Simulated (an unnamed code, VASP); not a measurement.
# MoSeS: VASP beside the unnamed code

```xyz
3
Lattice="3.2742 0.0000 0.0000 -1.6371 2.8356 0.0000 0.0000 0.0000 24.5200" Properties=species:S:1:pos:R:3 pbc="T T T"
S     0.0000    1.8904   13.6001
Mo    1.6371    0.9452   15.0930
Se    0.0000    1.8904   16.7604
```

Alike in both runs: task single point; functional PBEsol; dispersion D3(BJ); k mesh 12 × 12 × 1; occupations gaussian, width 0.04 eV; no spin polarisation.

|  | VASP | unnamed code |
| --- | --- | --- |
| version | VASP 6.6.1 | unnamed code |
| potentials or method | VASP PAW PBE potentials, release 64 (S, Mo_sv, Se), cutoff 400 eV | scalar-relativistic, plane waves, PAW |
| valence electrons in the cell | 26 | 36 |

VASP gave:

```
gap on the k mesh at the Fermi level (eV) : 1.24
least direct gap on the mesh (eV)         : 1.46
rms of the force components (eV/Å)        : 0.040
```

Q: Which values does the unnamed code return?

A: gap on the k mesh at the Fermi level (eV): 1.23; least direct gap on the mesh (eV): 1.46; rms of the force components (eV/Å): 0.035.

VASP's potentials were made for PBE, not for PBEsol, and the unnamed code warns of the same on its side. Atom by atom the forces differ by 0.021 eV/Å (rms over components). VASP's potentials hold 26 valence electrons a cell and the unnamed code's 36, so a difference there can come from the potentials and not from the codes. The unnamed code's warnings: xc potential rough in thin density.

How long it took:

- unnamed code: 7.7 s of wall time on 2 threads of an Intel Xeon Platinum 8259CL (Skylake/Cascade Lake), started by `dft run input.yaml --threads 2 --pin off --max-ram 5120MiB --backend cpu --events-out ev --progress --plain --runs-dir out`.

Each time is that of a single run on a host shared with other jobs, which can slow it. A time includes anything else that the run computed. The unnamed code was a development build.
